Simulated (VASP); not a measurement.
Crystal: SnSe2.

```xyz
3
Lattice="3.8406 0.0000 0.0000 -1.9203 3.3260 0.0000 0.0000 0.0000 6.7856" Properties=species:S:1:pos:R:3 pbc="T T T"
Sn    0.0000    0.0000    0.0000
Se    1.9203    1.1087    5.1798
Se    0.0000    2.2173    1.6059
```

This cell differs from its parent crystal: strain along c alone, the other axes held: +4.0 %.

```yaml
Program: VASP 6.6.1
Task: relaxation of the atoms
Functional: r2SCAN
Potentials_or_basis: VASP PAW PBE potentials, release 64 (Sn_d, Se)
Cutoff: 520 eV
k_mesh: 12 × 12 × 4
Occupations: gaussian, width 0.02 eV
Spin: no spin polarisation
```

At the start: pressure -1.2 GPa; volume 28.89 Å³/atom.

Task: Where does the relaxation end?

Result: Over 4 steps the energy falls by 2.8 meV/atom at a fixed cell; space group P-3m1 (No. 164, to 0.1 Å) before and after.

The path:
```csv
step,energy change (eV),largest force (eV/Å),pressure (GPa)
1,0.0000,0.2850,-1.18
2,-0.0060,0.1510,-0.73
3,-0.0083,0.0092,-0.26
4,-0.0083,0.0002,-0.22
```

Final structure:
```
Sn Se
1.0
     3.84056    0.00000    0.00000
    -1.92028    3.32602    0.00000
     0.00000    0.00000    6.78562
Sn Se
1 2
Direct
  0.00000 0.00000 0.00000
  0.66667 0.33333 0.76761
  0.33333 0.66667 0.23239
```

Caveat: the cell differs from its parent crystal (strain along c alone, the other axes held: +4.0 %); the PAW data sets were made with another functional, which shifts forces and pressure a little.

Cost: the r2SCAN relaxation behind this (3 atoms in its input) took 7.2 min on 4 MPI ranks of virtual AMD Turin. Command: `mpirun -np 4 vasp_std > vasp.out`. The host was shared with other jobs, which can slow a run.
